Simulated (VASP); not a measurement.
# WBr4F2 (I4/mmm) in VASP: single point with PBE

Aim: the single point of WBr4F2 with PBE.

All numbers are computed with VASP 6.6.1; they aren't measurements. Logs are shortened: lines on timing, memory, paths and dates and some standing lists are left out, and cuts for length are marked.

## 1. The cell of the first run

The structure is tetragonal, space group I4/mmm (No. 139). The conventional cell has a = 5.151 Å, b = 5.151 Å, c = 12.513 Å, α = 90.00°, β = 90.00°, γ = 90.00°. W (site symmetry 4/mmm) has 6 Br at 2.38 to 2.58 Å within 3.1 Å. Br (site symmetry 4mm) has 1 W at 2.38 Å and 4 F at 2.68 Å within 3.1 Å. Br (site symmetry mmm) has 2 W at 2.58 Å and 2 F at 3.13 Å and 8 Br at 3.51 to 3.64 Å within 3.7 Å. F (site symmetry -4m2) has 6 Br at 2.68 to 3.13 Å within 3.5 Å.

The cell was generated, and may not be a known phase.

## 2. Single point, PBE

Contents of INCAR:

```
ALGO     = Normal         # electronic algorithm
EDIFF    = 1E-6           # SCF threshold, eV
ENCUT    = 600            # plane-wave cutoff, eV
GGA      = PE             # functional
GGA_COMPAT= False        
ISIF     = 2              # what is computed and relaxed
ISMEAR   = 0              # smearing method
LASPH    = True           # aspherical terms in the spheres
LCHARG   = True           # write CHGCAR
LELF     = True           # ELF
LREAL    = False          # projectors in reciprocal space
LVHAR    = True         
LWAVE    = False          # write WAVECAR
NBANDS   = 37             # bands
NELM     = 120            # most SCF steps
PREC     = Accurate       # precision mode
SIGMA    = 0.15           # smearing width, eV
```

Contents of KPOINTS:

```
k-points
0
Gamma
  3 3 3
```

Contents of POSCAR:

```
WBr4F2
1.0
   -2.5757282085      2.5757282085      6.2566217789
    2.5757282085     -2.5757282085      6.2566217789
    2.5757282085      2.5757282085     -6.2566217789
W Br F
1 4 2
Direct
    0.0000000000      0.0000000000      0.0000000000
    0.8098150591      0.8098150591      0.0000000000
    0.1901849409      0.1901849409      0.0000000000
    0.0000000000      0.5000000000      0.5000000000
    0.5000000000      0.0000000000      0.5000000000
    0.2500000000      0.7500000000      0.5000000000
    0.7500000000      0.2500000000      0.5000000000
```

Potentials or basis: VASP PAW PBE potentials, release 64 (W_sv, Br, F).

Started as:

```sh
> cat potpaw_PBE.64/W_sv/POTCAR potpaw_PBE.64/Br/POTCAR potpaw_PBE.64/F/POTCAR > POTCAR
> mpirun -np 1 vasp_std > vasp.out
```

OUTCAR:

```text
EDIFF = 1E-6
   ENCUT = 600
   GGA = PE
   ISIF = 2
   ISMEAR = 0
   LASPH = True
   LREAL = False
   NELM = 120
   PREC = Accurate

 ion  position               nearest neighbor table
   1  0.000  0.000  0.000-   2 2.38   3 2.38   4 2.58   5 2.58   4 2.58   5 2.58
   2  0.810  0.810  0.000-   1 2.38
   3  0.190  0.190  0.000-   1 2.38
   4  0.000  0.500  0.500-   1 2.58   1 2.58
   5  0.500  0.000  0.500-   1 2.58   1 2.58
   6  0.250  0.750  0.500-
   7  0.750  0.250  0.500-

  LATTYP: Found a body centered tetragonal cell.
 ALAT       =     5.1514564170
 C/A-ratio  =     2.4290690913

  Lattice vectors:

 A1 = (  -2.5757282085,   2.5757282085,   6.2566217789)
 A2 = (   2.5757282085,  -2.5757282085,   6.2566217789)
 A3 = (   2.5757282085,   2.5757282085,  -6.2566217789)

Analysis of symmetry for initial positions (statically):
=====================================================================
 Subroutine PRICEL returns:
 Original cell was already a primitive cell.

 Routine SETGRP: Setting up the symmetry group for a
 body centered tetragonal supercell.

 Subroutine GETGRP returns: Found 16 space group operations
 (whereof 16 operations were pure point group operations)
 out of a pool of 16 trial point group operations.

The static configuration has the point symmetry D_4h.

Analysis of symmetry for dynamics (positions and initial velocities):
=====================================================================
 Subroutine PRICEL returns:
 Original cell was already a primitive cell.

 Routine SETGRP: Setting up the symmetry group for a
 body centered tetragonal supercell.

 Subroutine GETGRP returns: Found 16 space group operations
 (whereof 16 operations were pure point group operations)
 out of a pool of 16 trial point group operations.

The dynamic configuration has the point symmetry D_4h.

 Subroutine INISYM returns: Found 16 space group operations
 (whereof 16 operations are pure point group operations),
 and found     1 'primitive' translations

----------------------------------------------------------------------------------------

                                     Primitive cell

  volume of cell :     166.0351

  direct lattice vectors                    reciprocal lattice vectors
    -2.575728209  2.575728209  6.256621779     0.000000000  0.194119860  0.079915331
     2.575728209 -2.575728209  6.256621779     0.194119860  0.000000000  0.079915331
     2.575728209  2.575728209 -6.256621779     0.194119860  0.194119860  0.000000000

  length of vectors
     7.239756052  7.239756052  7.239756052     0.209926131  0.209926131  0.274526939

  position of ions in fractional coordinates (direct lattice)
     0.000000000  0.000000000  0.000000000
     0.809815059  0.809815059  0.000000000
     0.190184941  0.190184941  0.000000000
     0.000000000  0.500000000  0.500000000
     0.500000000  0.000000000  0.500000000
     0.250000000  0.750000000  0.500000000
     0.750000000  0.250000000  0.500000000

  ion indices of the primitive-cell ions
   primitive index   ion index
                 1           1
                 2           2
                 3           3
                 4           4
                 5           5
                 6           6
                 7           7

----------------------------------------------------------------------------------------

 KPOINTS: k-points

Automatic generation of k-mesh.
 Grid dimensions read from file:
 generate k-points for:    3    3    3

 Generating k-lattice:

  Cartesian coordinates                     Fractional coordinates (reciprocal lattice)
     0.000000000  0.064706620  0.026638444     0.333333333  0.000000000 -0.000000000
     0.064706620  0.000000000  0.026638444     0.000000000  0.333333333 -0.000000000
     0.064706620  0.064706620  0.000000000     0.000000000  0.000000000  0.333333333

  Length of vectors
     0.069975377  0.069975377  0.091508980

  Shift w.r.t. Gamma in fractional coordinates (k-lattice)
     0.000000000  0.000000000  0.000000000

 Subroutine IBZKPT returns following result:
 ===========================================

 Found      6 irreducible k-points:

 Following reciprocal coordinates:
            Coordinates               Weight
  0.000000  0.000000  0.000000      1.000000
  0.333333  0.000000  0.000000      8.000000
  0.333333  0.333333  0.000000      8.000000
 -0.333333  0.333333  0.000000      4.000000
 -0.333333  0.333333  0.333333      4.000000
 -0.333333 -0.333333  0.333333      2.000000
   k-points           NKPTS =      6   k-points in BZ     NKDIM =      6   number of bands    NBANDS=     37
   number of dos      NEDOS =    301   number of ions     NIONS =      7
   total plane-waves  NPLWV = 216000
   dimension x,y,z NGX =    60 NGY =   60 NGZ =   60
   dimension x,y,z NGXF=   120 NGYF=  120 NGZF=  120
   ions per type =               1   4   2
   NGX,Y,Z   is equivalent  to a cutoff of  13.78, 13.78, 13.78 a.u.
   NGXF,Y,Z  is equivalent  to a cutoff of  27.56, 27.56, 27.56 a.u.
 SYSTEM =  unknown system
   PREC   = accura    normal or accurate (medium, high low for compatibility)
   ISTART =      0    job   : 0-new  1-cont  2-samecut
   ICHARG =      2    charge: 1-file 2-atom 10-const
   ISPIN  =      1    spin polarized calculation?
   LNONCOLLINEAR =      F non collinear calculations
   LSORBIT =      F    spin-orbit coupling
   LASPH  =      T    aspherical Exc in radial PAW
   ENCUT  =  600.0 eV  44.10 Ry    6.64 a.u.  14.46 14.46 14.46*2*pi/ulx,y,z
   NELM   =    120;   NELMIN=  2; NELMDL= -5     # of ELM steps
   EDIFF  = 0.1E-05   stopping-criterion for ELM
   LREAL  =      F    real-space projection
   EDIFFG = 0.1E-04   stopping-criterion for IOM
   NSW    =      0    number of steps for IOM
   IBRION =     -1    ionic relax: 0-MD 1-quasi-New 2-CG
   NFREE  =      0    steps in history (QN), initial steepest desc. (CG)
   ISIF   =      2    stress and relaxation
   ISYM   =      2    0-nonsym 1-usesym 2-fastsym
   POTIM  = 0.5000    time-step for ionic-motion
   TEBEG  =    0.0;   TEEND  =   0.0 temperature during run
   PSTRESS=    0.0 pullay stress
   NELECT =      56.0000    total number of electrons
   NUPDOWN=      -1.0000    fix difference up-down
   EMIN   =  10.00;   EMAX   =-10.00  energy-range for DOS
   EFERMI =   0.00;   METHOD = LEGACY
   ISMEAR =     0;   SIGMA  =   0.15  broadening in eV -4-tet -1-fermi 0-gaus
   EFERMI_NEDOS =   21; number of points for ismear=-14 and -15
   IALGO  =     38    algorithm
   IMIX   =      4    mixing-type and parameters
     AMIX     =   0.40;   BMIX     =  1.00
     AMIX_MAG =   1.60;   BMIX_MAG =  1.00
  volume/ion in A,a.u.               =      23.72       160.07
  Fermi-wavevector in a.u.,A,eV,Ry     =   1.139561  2.153458 17.668511  1.298599
  Thomas-Fermi vector in A             =   2.276264
   LORBIT       =      0    0 simple, 1 ext, 2 COOP (PROOUT), +10 PAW based schemes
   GGA     = PE    functional components
   LHFCALC =     F    Hartree Fock is set to
   AEXX    =    0.0000 exact exchange contribution
   IVDW    =     0    specifies the selected vdW correction
   LEPSILON=     F    determine dielectric tensor
   LRPA    =     F    only Hartree local field effects (RPA)
 non-spin polarized calculation
 Gauss-broadening in eV      SIGMA  =   0.15
  energy-cutoff  :      600.00
  volume of cell :      166.04
 maximum number of plane-waves:      5556
 NGX is ok and might be reduce to    60

 number of electron      55.9999997 magnetization

 Free energy of the ion-electron system (eV)
  ---------------------------------------------------
  ext. energy  EPLUGINS =         0.00000000
  ---------------------------------------------------
  free energy    TOTEN  =       -25.02549615 eV

  energy without entropy =      -24.94637216  energy(sigma->0) =      -24.98593416

 E-fermi :   1.3416     XC(G=0):  -8.7558

 val. band max:        1.2806215504   @ k =   0.3333   0.0000   0.0000
 cond. band min:       1.4021604073   @ k =  -0.3333   0.3333   0.3333
 fundamental gap:      0.1215388569
 Fermi energy:         1.3416046635

 k-point     1 :       0.0000    0.0000    0.0000
  band No.  band energies     occupation
      1     -74.0298      2.00000
      2     -38.2478      2.00000
      3     -38.2478      2.00000
      4     -38.0813      2.00000
      5     -19.0104      2.00000
      6     -18.8807      2.00000
[... 29 lines left out ...]
     36       9.8986      0.00000
     37      10.5612      0.00000

 k-point     2 :       0.3333    0.0000    0.0000
  band No.  band energies     occupation
      1     -74.0298      2.00000
      2     -38.2488      2.00000
      3     -38.2478      2.00000
      4     -38.0813      2.00000
      5     -18.9684      2.00000
      6     -18.9035      2.00000
[... 29 lines left out ...]
     36       9.9382      0.00000
     37      10.0273      0.00000

 k-point     3 :       0.3333    0.3333    0.0000
  band No.  band energies     occupation
      1     -74.0298      2.00000
      2     -38.2488      2.00000
      3     -38.2488      2.00000
      4     -38.0812      2.00000
      5     -18.9417      2.00000
      6     -18.9106      2.00000
[... 29 lines left out ...]
     36       8.7356      0.00000
     37       9.3357      0.00000

 k-point     4 :      -0.3333    0.3333    0.0000
  band No.  band energies     occupation
      1     -74.0298      2.00000
      2     -38.2488      2.00000
      3     -38.2488      2.00000
      4     -38.0812      2.00000
      5     -18.9434      2.00000
      6     -18.9096      2.00000
[... 29 lines left out ...]
     36       9.1381      0.00000
     37       9.4457      0.00000

 k-point     5 :      -0.3333    0.3333    0.3333
  band No.  band energies     occupation
      1     -74.0298      2.00000
      2     -38.2488      2.00000
      3     -38.2478      2.00000
      4     -38.0813      2.00000
      5     -18.9658      2.00000
      6     -18.9047      2.00000
[... 29 lines left out ...]
     36       9.5386      0.00000
     37       9.7351      0.00000

 k-point     6 :      -0.3333   -0.3333    0.3333
  band No.  band energies     occupation
      1     -74.0298      2.00000
      2     -38.2478      2.00000
      3     -38.2478      2.00000
      4     -38.0813      2.00000
      5     -19.0067      2.00000
      6     -18.8816      2.00000
[... 29 lines left out ...]
     36      10.0927      0.00000
     37      10.6342      0.00000

------------------------ aborting loop because EDIFF is reached ----------------------------------------

  FORCE on cell =-STRESS in cart. coord.  units (eV):
  Direction    XX          YY          ZZ          XY          YZ          ZX
  --------------------------------------------------------------------------------------
  -------------------------------------------------------------------------------------
  Total       -0.1912665     -0.1912665      0.4118983      0.0000000      0.0000000     -0.0000000
  in kB       -1.8456505     -1.8456505      3.9746661      0.0000000      0.0000000     -0.0000000
  external PRESSURE =       0.0944550 kB  Pullay stress =       0.0000000 kB

 VOLUME and BASIS-vectors are now :
 -----------------------------------------------------------------------------
  energy-cutoff  :      600.00
  volume of cell :      166.04
      direct lattice vectors                 reciprocal lattice vectors
    -2.575728209  2.575728209  6.256621779     0.000000000  0.194119860  0.079915331
     2.575728209 -2.575728209  6.256621779     0.194119860  0.000000000  0.079915331
     2.575728209  2.575728209 -6.256621779     0.194119860  0.194119860  0.000000000

 POSITION                                       TOTAL-FORCE (eV/Angst)
 -----------------------------------------------------------------------------------
      0.00000      0.00000      0.00000         0.000000      0.000000      0.000000
      0.00000      0.00000     10.13341         0.000000      0.000000     -0.013951
      0.00000      0.00000      2.37983        -0.000000     -0.000000      0.013951
      2.57573      0.00000      0.00000         0.000000      0.000000      0.000000
      0.00000      2.57573      0.00000         0.000000      0.000000      0.000000
      2.57573      0.00000      3.12831         0.000000      0.000000      0.000000
      0.00000      2.57573      3.12831         0.000000      0.000000      0.000000
 -----------------------------------------------------------------------------------
    total drift:                               -0.000000     -0.000000      0.000000

  FREE ENERGIE OF THE ION-ELECTRON SYSTEM (eV)
  ---------------------------------------------------
  free  energy   TOTEN  =       -25.0254961491 eV

  energy  without entropy=      -24.9463721634  energy(sigma->0) =      -24.98593416
```

Run time: 2.4 min. Hardware: 1 thread of Intel Xeon 8481C, shared host; peak memory 0.5 GiB.

Results:

- Free energy: -25.0255 eV
- Pressure: 0.0 GPa
- Largest force: 0.014 eV/Å
- Band gap on the k mesh: zero (bands 28 and 29 overlap by 0.26 eV)

Forces in eV/Å, atoms in the order of the input:
```
W    0.000  0.000  0.000
Br   0.000  0.000 -0.014
Br   0.000  0.000  0.014
Br   0.000  0.000  0.000
Br   0.000  0.000  0.000
F    0.000  0.000  0.000
F    0.000  0.000  0.000
```

Stress tensor (GPa, compression positive):
```
-0.18  0.00  0.00
 0.00 -0.18  0.00
 0.00  0.00  0.40
```

Caveat: the k points lie up to 0.44 Å⁻¹ apart; spin-orbit coupling is left out, which moves the levels of the heavy elements.

The gap in the log of VASP goes by the Fermi energy; the results here count the filled bands.